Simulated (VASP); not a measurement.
# Sr (Fd-3m) in VASP: notebook

Sr is run at these levels: r2SCAN; tasks: relaxation of cell and atoms, single point.

Program: VASP 6.6.1. These are calculated values, not measurements. Logs are shortened: lines on timing, memory, paths and dates and some standing lists are left out, and cuts for length are marked.

## Step 1: The cell of the first run

The structure is cubic, space group Fd-3m (No. 227). Conventional cell: a = 9.676 Å, b = 9.676 Å, c = 9.676 Å, α = 90.00°, β = 90.00°, γ = 90.00°. Sr (site symmetry -43m) has 4 Sr at 4.19 Å within 5.5 Å.

This isn't the form of Sr at room conditions, which is fcc.

## Step 2: Relaxation of cell and atoms, r2SCAN

File POSCAR:

```
Sr
1.0
    0.0000000000      4.8379371030      4.8379371030
    4.8379371030      0.0000000000      4.8379371030
    4.8379371030      4.8379371030      0.0000000000
Sr
2
Direct
    0.5000000000      0.5000000000      0.5000000000
    0.7500000000      0.7500000000      0.7500000000
```

File INCAR.step1:

```
SYSTEM = Sr
ALGO = Normal
EDIFF = 1E-5
EDIFFG = -0.005
ENCUT = 550
GGA = PE
GGA_COMPAT = .False.
IBRION = 2
ISIF = 3
ISMEAR = 0
LASPH = .True.
LCHARG = .False.
LREAL = .False.
LWAVE = .True.
NELM = 120
NELMIN = 4
NSW = 100
PREC = Accurate
SIGMA = 0.1
```

File INCAR.step2:

```
SYSTEM = Sr
ALGO = Normal
EDIFF = 1E-7
EDIFFG = -0.01
ENCUT = 550
GGA_COMPAT = .False.
IBRION = 2
ISIF = 3
ISMEAR = 0
ISTART = 1
LASPH = .True.
LCHARG = .False.
LMIXTAU = .True.
LREAL = .False.
LWAVE = .False.
METAGGA = R2SCAN
NELM = 120
NELMIN = 4
NSW = 100
PREC = Accurate
SIGMA = 0.1
```

File KPOINTS:

```
k-points
0
Gamma
  10 10 10
  0 0 0
```

Potentials or basis: VASP PAW PBE potentials, release 64 (Sr_sv).

On the command line:

```bash
$ cat potpaw_PBE.64/Sr_sv/POTCAR > POTCAR
$ cp INCAR.step1 INCAR
$ mpirun -np 1 vasp_std > vasp.out
$ cp INCAR.step2 INCAR
$ mpirun -np 1 vasp_std > vasp.out
```

OUTCAR:

```text
SYSTEM = Sr
   EDIFF = 1E-7
   EDIFFG = -0.01
   ENCUT = 550
   IBRION = 2
   ISIF = 3
   ISMEAR = 0
   ISTART = 1
   LASPH = .True.
   LREAL = .False.
   METAGGA = R2SCAN
   NELM = 120
   NELMIN = 4
   NSW = 100
   PREC = Accurate

 ion  position               nearest neighbor table
   1  0.500  0.500  0.500-   2 4.19   2 4.19   2 4.19   2 4.19
   2  0.750  0.750  0.750-   1 4.19   1 4.19   1 4.19   1 4.19

  LATTYP: Found a face centered cubic cell.
 ALAT       =     9.6758742060

  Lattice vectors:

 A1 = (   0.0000000000,   4.8379371030,   4.8379371030)
 A2 = (   4.8379371030,   0.0000000000,   4.8379371030)
 A3 = (   4.8379371030,   4.8379371030,   0.0000000000)

Analysis of symmetry for initial positions (statically):
=====================================================================
 Subroutine PRICEL returns:
 Original cell was already a primitive cell.

 Routine SETGRP: Setting up the symmetry group for a
 face centered cubic supercell.

 Subroutine GETGRP returns: Found 48 space group operations
 (whereof 24 operations were pure point group operations)
 out of a pool of 48 trial point group operations.

The static configuration has the point symmetry T_d .
 The point group associated with its full space group is O_h .

Analysis of symmetry for dynamics (positions and initial velocities):
=====================================================================
 Subroutine PRICEL returns:
 Original cell was already a primitive cell.

 Routine SETGRP: Setting up the symmetry group for a
 face centered cubic supercell.

 Subroutine GETGRP returns: Found 48 space group operations
 (whereof 24 operations were pure point group operations)
 out of a pool of 48 trial point group operations.

The dynamic configuration has the point symmetry T_d .
 The point group associated with its full space group is O_h .

 Subroutine INISYM returns: Found 48 space group operations
 (whereof 24 operations are pure point group operations),
 and found     1 'primitive' translations

----------------------------------------------------------------------------------------

                                     Primitive cell

  volume of cell :     226.4700

  direct lattice vectors                    reciprocal lattice vectors
     0.000000000  4.837937103  4.837937103    -0.103349835  0.103349835  0.103349835
[... 106 lines left out ...]
     AMIX_MAG =   1.60;   BMIX_MAG =  1.00
  volume/ion in A,a.u.               =     113.23       764.15
  Fermi-wavevector in a.u.,A,eV,Ry     =   0.729034  1.377675  7.231374  0.531491
  Thomas-Fermi vector in A             =   1.820656
   LORBIT       =      0    0 simple, 1 ext, 2 COOP (PROOUT), +10 PAW based schemes
   METAGGA = R2SCAN    functional components
   LHFCALC =     F    Hartree Fock is set to
   AEXX    =    0.0000 exact exchange contribution
   IVDW    =     0    specifies the selected vdW correction
   LEPSILON=     F    determine dielectric tensor
   LRPA    =     F    only Hartree local field effects (RPA)
 conjugate gradient relaxation of ions
 non-spin polarized calculation
 Gauss-broadening in eV      SIGMA  =   0.10
  energy-cutoff  :      550.00
  volume of cell :      226.47
 maximum number of plane-waves:      6710
 NGX is ok and might be reduce to    54

--------------------------------------- Ionic step        1  -------------------------------------------

 number of electron      20.0000000 magnetization

 Free energy of the ion-electron system (eV)
  ---------------------------------------------------
  ext. energy  EPLUGINS =         0.00000000
  ---------------------------------------------------
  free energy    TOTEN  =       -28.11963816 eV

  energy without entropy =      -28.10205492  energy(sigma->0) =      -28.11084654

------------------------ aborting loop because EDIFF is reached ----------------------------------------

  FORCE on cell =-STRESS in cart. coord.  units (eV):
  Direction    XX          YY          ZZ          XY          YZ          ZX
  --------------------------------------------------------------------------------------
  -------------------------------------------------------------------------------------
  Total        0.0386827      0.0386827      0.0386827      0.0000000      0.0000000      0.0000000
  in kB        0.2736633      0.2736633      0.2736633      0.0000000      0.0000000      0.0000000
  external PRESSURE =       0.2736633 kB  Pullay stress =       0.0000000 kB
[... 59 lines left out ...]
--------------------------------------- Ionic step        3  -------------------------------------------

 number of electron      20.0000000 magnetization

 Free energy of the ion-electron system (eV)
  ---------------------------------------------------
  ext. energy  EPLUGINS =         0.00000000
  ---------------------------------------------------
  free energy    TOTEN  =       -28.11981665 eV

  energy without entropy =      -28.10223097  energy(sigma->0) =      -28.11102381

 E-fermi :  -0.3102     XC(G=0):  -5.4915

 val. band max:       -0.3167340853   @ k =  -0.4000   0.4000   0.1000
 cond. band min:      -0.3046888386   @ k =  -0.4000   0.4000   0.2000
 fundamental gap:      0.0120452467
 Fermi energy:        -0.3101925092

 k-point     1 :       0.0000    0.0000    0.0000
  band No.  band energies     occupation
      1     -39.5237      2.00000
      2     -39.5116      2.00000
      3     -20.8650      2.00000
      4     -20.8650      2.00000
      5     -20.8650      2.00000
      6     -20.8007      2.00000
      7     -20.8007      2.00000
      8     -20.8007      2.00000
      9      -3.1145      2.00000
     10       0.3635      0.00000
     11       0.3635      0.00000
     12       0.3635      0.00000
     13       0.6840      0.00000
     14       0.6840      0.00000
[... 377 lines left out ...]
      1     -39.5204      2.00000
      2     -39.5150      2.00000
      3     -20.8747      2.00000
      4     -20.8743      2.00000
      5     -20.8480      2.00000
      6     -20.8185      2.00000
      7     -20.7915      2.00000
      8     -20.7911      2.00000
      9      -2.2325      2.00000
     10      -0.6062      1.99997
     11       0.0066      0.00001
     12       0.1337      0.00000
     13       0.3909      0.00000
     14       0.4926      0.00000

 [... further k-points ...]

------------------------ aborting loop because EDIFF is reached ----------------------------------------

  FORCE on cell =-STRESS in cart. coord.  units (eV):
  Direction    XX          YY          ZZ          XY          YZ          ZX
  --------------------------------------------------------------------------------------
  -------------------------------------------------------------------------------------
  Total       -0.0067951     -0.0067951     -0.0067951      0.0000000      0.0000000      0.0000000
  in kB       -0.0475381     -0.0475381     -0.0475381      0.0000000      0.0000000      0.0000000
  external PRESSURE =      -0.0475381 kB  Pullay stress =       0.0000000 kB
[... 17 lines left out ...]
  FREE ENERGIE OF THE ION-ELECTRON SYSTEM (eV)
  ---------------------------------------------------
  free  energy   TOTEN  =       -28.1198166490 eV

  energy  without entropy=      -28.1022309673  energy(sigma->0) =      -28.11102381

 reached required accuracy - stopping structural energy minimisation
```

OUTCAR.step1:

```text
SYSTEM = Sr
   EDIFF = 1E-5
   EDIFFG = -0.005
   ENCUT = 550
   GGA = PE
   IBRION = 2
   ISIF = 3
   ISMEAR = 0
   LASPH = .True.
   LREAL = .False.
[... 700 lines left out ...]
  -------------------------------------------------------------------------------------
  Total        0.0029365      0.0029365      0.0029365     -0.0000000      0.0000000     -0.0000000
  in kB        0.0209628      0.0209628      0.0209628     -0.0000000      0.0000000     -0.0000000
  external PRESSURE =       0.0209628 kB  Pullay stress =       0.0000000 kB
[... 17 lines left out ...]
  FREE ENERGIE OF THE ION-ELECTRON SYSTEM (eV)
  ---------------------------------------------------
  free  energy   TOTEN  =        -1.3711863615 eV

  energy  without entropy=       -1.3517871463  energy(sigma->0) =       -1.36148675

 reached required accuracy - stopping structural energy minimisation
```

It took 23 min on 1 thread of Intel Xeon 6975P-C (Granite Rapids), shared host; peak memory 0.55 GiB.

Results:

| Quantity | Value |
| --- | --- |
| Free energy | -28.1198 eV |
| Relaxed volume | 114.51 Å³/atom |
| Relaxed cell | a = 6.867 Å, b = 6.867 Å, c = 6.867 Å, α = 60.00°, β = 60.00°, γ = 60.00° |
| Space group after relaxing (to 0.1 Å) | Fd-3m (No. 227) |
| Energy gained by relaxing | 0.1 meV/atom |
| Ionic steps | 3 |
| Pressure after relaxing | 0.0 GPa |
| Band gap on the k mesh | zero (bands 10 and 11 overlap by 0.79 eV) |

The path:
| step | energy change (eV) | largest force (eV/Å) | pressure (GPa) | volume (Å³) |
| --- | --- | --- | --- | --- |
| 1 | 0.0000 | 0.0000 | 0.03 | 226.47 |
| 2 | -0.0001 | 0.0000 | 0.02 | 227.10 |
| 3 | -0.0002 | 0.0000 | 0.00 | 229.02 |

Final structure:
```xyz
2
Lattice="0.0000 4.8560 4.8560 4.8560 0.0000 4.8560 4.8560 4.8560 0.0000" Properties=species:S:1:pos:R:3 pbc="T T T"
Sr    4.8560    4.8560    4.8560
Sr    7.2840    7.2840    7.2840
```

Caveat: the PAW data sets were made with another functional, which shifts forces and pressure a little.

## Step 3: Single point, r2SCAN

This run uses another cell than the first one, of 65.27 Å³/atom.

File POSCAR:

```
Sr
1.0
    0.0000000000      4.0263327112      4.0263327112
    4.0263327112      0.0000000000      4.0263327112
    4.0263327112      4.0263327112      0.0000000000
Sr
2
Direct
    0.5000000000      0.5000000000      0.5000000000
    0.7500000000      0.7500000000      0.7500000000
```

File INCAR.step1:

```
PREC = Accurate
ENCUT = 550
ISMEAR = 0
SIGMA = 0.1
LREAL = F
LASPH = T
NELM = 120
NBANDS = 17
GGA = PE
ALGO = Normal
EDIFF = 1E-5
LWAVE = T
LCHARG = F
GGA_COMPAT = F
```

File INCAR.step2:

```
PREC = Accurate
ENCUT = 550
EDIFF = 1E-6
ISMEAR = 0
SIGMA = 0.1
LREAL = F
LASPH = T
NELM = 120
ALGO = Normal
ISIF = 2
LWAVE = F
LCHARG = F
METAGGA = R2SCAN
LMIXTAU = T
NBANDS = 17
ISTART = 1
GGA_COMPAT = F
```

File KPOINTS:

```
regular mesh
0
Gamma
  4 4 4
```

Potentials or basis: VASP PAW PBE potentials, release 64 (Sr_sv).

On the command line:

```bash
$ cat potpaw_PBE.64/Sr_sv/POTCAR > POTCAR
$ cp INCAR.step1 INCAR
$ mpirun -np 1 vasp_std > vasp.out
$ cp INCAR.step2 INCAR
$ mpirun -np 1 vasp_std > vasp.out
```

Run time: 5.5 min. Hardware: 1 thread of Oxide Virtual Turin-like, shared host; peak memory 0.31 GiB.

Results (log left out):

```yaml
Free_energy: -27.5684 eV
Pressure: 2.0 GPa
Band_gap_on_the_k_mesh: zero (bands 10 and 11 overlap by 1.09 eV)
```

Levels at points of the mesh, in eV from the Fermi level:
```csv
k point,band 5,band 6,band 7,band 8,band 9,band 10,band 11,band 12,band 13,band 14
"(0.00, 0.00, 0.00)",-20.33,-20.00,-20.00,-20.00,-3.41,0.80,0.80,1.06,1.06,1.06
"(0.50, 0.00, 0.00)",-20.33,-20.01,-19.96,-19.96,-1.69,-0.90,0.59,0.59,1.11,1.34
"(0.50, 0.50, 0.00)",-20.17,-20.17,-19.93,-19.93,-0.78,-0.78,0.03,0.03,1.52,1.52
```

Caveat: the PAW data sets were made with another functional, which shifts forces and pressure a little.

## Step 4: Single point, r2SCAN

File POSCAR:

```
Sr
1.0
    0.0000000000      4.8379371030      4.8379371030
    4.8379371030      0.0000000000      4.8379371030
    4.8379371030      4.8379371030      0.0000000000
Sr
2
Direct
    0.5000000000      0.5000000000      0.5000000000
    0.7500000000      0.7500000000      0.7500000000
```

File INCAR.step1:

```
SYSTEM = Sr
PREC     = Accurate       ! precision mode
ENCUT    = 550            ! plane-wave cutoff, eV
ISMEAR   = 0              ! smearing method
SIGMA    = 0.1            ! smearing width, eV
LREAL    = .False.        ! projectors in reciprocal space
LASPH    = .True.         ! aspherical terms in the spheres
NELM     = 120            ! most SCF steps
NBANDS   = 17             ! bands
GGA      = PE             ! functional
ALGO     = Normal         ! electronic algorithm
EDIFF    = 1E-5           ! SCF threshold, eV
LWAVE    = .True.         ! write WAVECAR
LCHARG   = .False.        ! write CHGCAR
GGA_COMPAT= .False.
```

File INCAR.step2:

```
SYSTEM = Sr
PREC     = Accurate       ! precision mode
ENCUT    = 550            ! plane-wave cutoff, eV
EDIFF    = 1E-6           ! SCF threshold, eV
ISMEAR   = 0              ! smearing method
SIGMA    = 0.1            ! smearing width, eV
LREAL    = .False.        ! projectors in reciprocal space
LASPH    = .True.         ! aspherical terms in the spheres
NELM     = 120            ! most SCF steps
ALGO     = Normal         ! electronic algorithm
ISIF     = 2              ! what is computed and relaxed
LWAVE    = .False.        ! write WAVECAR
LCHARG   = .True.         ! write CHGCAR
METAGGA  = R2SCAN         ! meta-GGA
LMIXTAU  = .True.       
LELF     = .True.         ! ELF
LVHAR    = .True.       
NBANDS   = 17             ! bands
ISTART   = 1            
GGA_COMPAT= .False.
```

File KPOINTS:

```
Automatic mesh
0
Gamma
  10 10 10
  0 0 0
```

On the command line:

```bash
$ cat potpaw_PBE.64/Sr_sv/POTCAR > POTCAR
$ cp INCAR.step1 INCAR
$ mpirun -np 1 vasp_std > vasp.out
$ cp INCAR.step2 INCAR
$ mpirun -np 1 vasp_std > vasp.out
```

Run time: 46 min. Hardware: 1 thread of Oxide Virtual Turin-like, shared host; peak memory 0.5 GiB.

It converged, with:

| Quantity | Value |
| --- | --- |
| Free energy | -28.1196 eV |
| Pressure | 0.0 GPa |
| Band gap on the k mesh | zero (bands 10 and 11 overlap by 0.80 eV) |

Levels at points of the mesh, in eV from the Fermi level:
```
           k point  band 6  band 7  band 8  band 9  band 10  band 11  band 12  band 13  band 14  band 15
(0.00, 0.00, 0.00)  -20.48  -20.48  -20.48   -2.82     0.68     0.68     0.68     0.99     0.99     1.47
(0.50, 0.00, 0.00)  -20.48  -20.47  -20.47   -1.88    -0.83     0.79     0.81     0.81     0.85     0.85
(0.50, 0.50, 0.00)  -20.51  -20.47  -20.47   -1.13    -1.13     0.27     0.27     0.72     0.72     1.54
```

Caveat: the PAW data sets were made with another functional, which shifts forces and pressure a little.

## Step 5: Single point, r2SCAN

POSCAR is that of step 4.

File INCAR.step1:

```
SYSTEM = Sr
  ALGO = Normal
  EDIFF = 1E-5
  ENCUT = 550
  GGA = PE
  GGA_COMPAT = .FALSE.
  ISMEAR = 0
  LASPH = .TRUE.
  LCHARG = .FALSE.
  LREAL = .FALSE.
  LWAVE = .TRUE.
  NBANDS = 17
  NELM = 120
  PREC = Accurate
  SIGMA = 0.1
```

File INCAR.step2:

```
SYSTEM = Sr
  ALGO = Normal
  EDIFF = 1E-6
  ENCUT = 550
  GGA_COMPAT = .FALSE.
  ISIF = 2
  ISMEAR = 0
  ISTART = 1
  LASPH = .TRUE.
  LCHARG = .FALSE.
  LMIXTAU = .TRUE.
  LREAL = .FALSE.
  LWAVE = .FALSE.
  METAGGA = R2SCAN
  NBANDS = 17
  NELM = 120
  PREC = Accurate
  SIGMA = 0.1
```

File KPOINTS:

```
k-points
0
G
  12 12 12
  0 0 0
```

On the command line:

```bash
$ cat potpaw_PBE.64/Sr_sv/POTCAR > POTCAR
$ cp INCAR.step1 INCAR
$ mpirun -np 1 vasp_std > vasp.out
$ cp INCAR.step2 INCAR
$ mpirun -np 1 vasp_std > vasp.out
```

It took 65 min on 1 thread of Oxide Virtual Turin-like, shared host; peak memory 0.56 GiB.

Results (log left out):

```
Free energy            : -28.1196 eV
Pressure               : 0.0 GPa
Band gap on the k mesh : zero (bands 10 and 11 overlap by 0.80 eV)
```

Levels at points of the mesh, in eV from the Fermi level:
| k point | band 8 | band 9 | band 10 | band 11 | band 12 | band 13 |
| --- | --- | --- | --- | --- | --- | --- |
| (0.00, 0.00, 0.00) | -20.48 | -2.82 | 0.68 | 0.68 | 0.68 | 0.99 |
| (0.50, 0.00, 0.00) | -20.47 | -1.89 | -0.84 | 0.79 | 0.81 | 0.81 |
| (0.50, 0.50, 0.00) | -20.47 | -1.14 | -1.14 | 0.27 | 0.27 | 0.72 |

Caveat: the PAW data sets were made with another functional, which shifts forces and pressure a little.

## Step 6: The runs side by side

| task | cell | k mesh | gap on the mesh (eV) | pressure (GPa) |
| --- | --- | --- | --- | --- |
| relaxation of cell and atoms | relaxed from a = 6.842 Å, angles 60.0°, 2 atoms | 10 × 10 × 10 | none | 0.0 |
| single point | a = 5.694 Å, angles 60.0°, 2 atoms | 4 × 4 × 4 | none | 2.0 |
| single point | a = 6.842 Å, angles 60.0°, 2 atoms | 10 × 10 × 10 | none | 0.0 |
| single point | a = 6.842 Å, angles 60.0°, 2 atoms | 12 × 12 × 12 | none | 0.0 |

Alike in all rows: level r2SCAN; potentials or basis VASP PAW PBE potentials, release 64 (Sr_sv); no spin polarisation; cutoff (eV) 550; smearing gaussian 0.1 eV.

Caveats: the PAW data sets were made with another functional, which shifts forces and pressure a little.

Absolute energies hang on the potentials; compare differences alone.

The gap in the log of VASP goes by the Fermi energy; the results here count the filled bands.